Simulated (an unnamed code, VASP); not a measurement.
One calculation of Hf2Sc3N, two programs

```xyz
6
Lattice="5.1084 0.0000 0.0000 -2.5542 4.4240 0.0000 0.0000 0.0000 8.9472" Properties=species:S:1:pos:R:3 pbc="T T T"
Hf    0.0000    0.0000    7.0553
Hf    0.0000    0.0000    1.8919
Sc    0.0000    2.9493    4.4736
Sc    2.5542    1.4747    4.4736
Sc    0.0000    0.0000    4.4736
N     0.0000    0.0000    0.0000
```

Alike in both runs: functional PBE; k mesh 6 × 6 × 4; occupations gaussian, width 0.1 eV; no spin polarisation.

The unnamed code relaxed the structure, and its values are those at the end. VASP's run is a single point on that final structure, the one shown.

```csv
,VASP,unnamed code
version,VASP 6.6.1,unnamed code
potentials or method,"VASP PAW PBE potentials, release 64 (Hf_pv, Sc_sv, N)","scalar-relativistic, plane waves, PAW"
plane-wave cutoff (eV),520,420
valence electrons in the cell,58,90
```

|  | VASP | unnamed code | unnamed code less VASP |
| --- | --- | --- | --- |
| gap on the k mesh at the Fermi level (eV) | none | none | - |
| pressure (GPa) | 0.0 | 0.0 | +0.05 |
| rms of the force components (eV/Å) | 0.015 | 0.002 | -0.0129 |

A gap of «none» marks a metal or a gap that the smearing closes. VASP's potentials hold 58 valence electrons a cell and the unnamed code's 90, so a difference there can come from the potentials and not from the codes.

Neither program's run includes spin-orbit coupling.

Time and hardware:

- unnamed code: 5.3 min of wall time on 1 thread of an Arm Neoverse N1, started by `dft run input.yaml --threads 1 --pin off --max-ram 2560MiB --backend cpu --events-out ev --progress --plain --runs-dir out`.

Each run was timed once on a shared host, so it is rough. The unnamed code's time covers its whole relaxation, of 14 steps. The unnamed code was a development build. These times show the scale of the cost.
